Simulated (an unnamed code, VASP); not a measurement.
**Two plane-wave programs on CdS**

```
CELL_PARAMETERS angstrom
3.63406 -2.09851 0.01472
3.63406 2.09851 0.01472
-0.03038 0.00000 6.82793
ATOMIC_POSITIONS crystal
Cd 0.21947 0.21947 0.67433
Cd 0.88626 0.88626 0.17433
S 0.88617 0.88617 0.79770
S 0.21966 0.21966 0.29770
```

Alike in both runs: functional PBE; k mesh 8 × 8 × 4; occupations gaussian, width 0.02 eV; no spin polarisation.

The unnamed code relaxed the structure, and its values are those at the end. VASP's run is a single point on that final structure, the one shown.

|  | VASP | unnamed code |
| --- | --- | --- |
| version | VASP 6.6.1 | unnamed code |
| potentials or method | VASP PAW PBE potentials, release 64 (Cd, S) | scalar-relativistic, plane waves, PAW |
| plane-wave cutoff (eV) | 520 | 420 |
| valence electrons in the cell | 36 | 52 |

The unnamed code gave:

* gap on the k mesh at the Fermi level (eV): 1.11
* least direct gap on the mesh (eV): 1.11
* pressure (GPa): 0.0

Question: What did VASP give for the same quantities?

Answer: gap on the k mesh at the Fermi level (eV): 1.11; least direct gap on the mesh (eV): 1.11; pressure (GPa): 0.3.

With one functional, cell and mesh, what is left measures potentials, basis and numerics. VASP's potentials hold 36 valence electrons a cell and the unnamed code's 52, so a difference there can come from the potentials and not from the codes.

Run times:

- unnamed code: 83 s of wall time on 1 thread of an Arm Neoverse V1, started by `dft run input.yaml --threads 1 --pin off --max-ram 2560MiB --backend cpu --events-out ev --progress --plain --runs-dir out`.

Each time is that of a single run on a shared host, so it is rough. The unnamed code's time covers its whole relaxation, of 4 steps. The unnamed code was a development build.
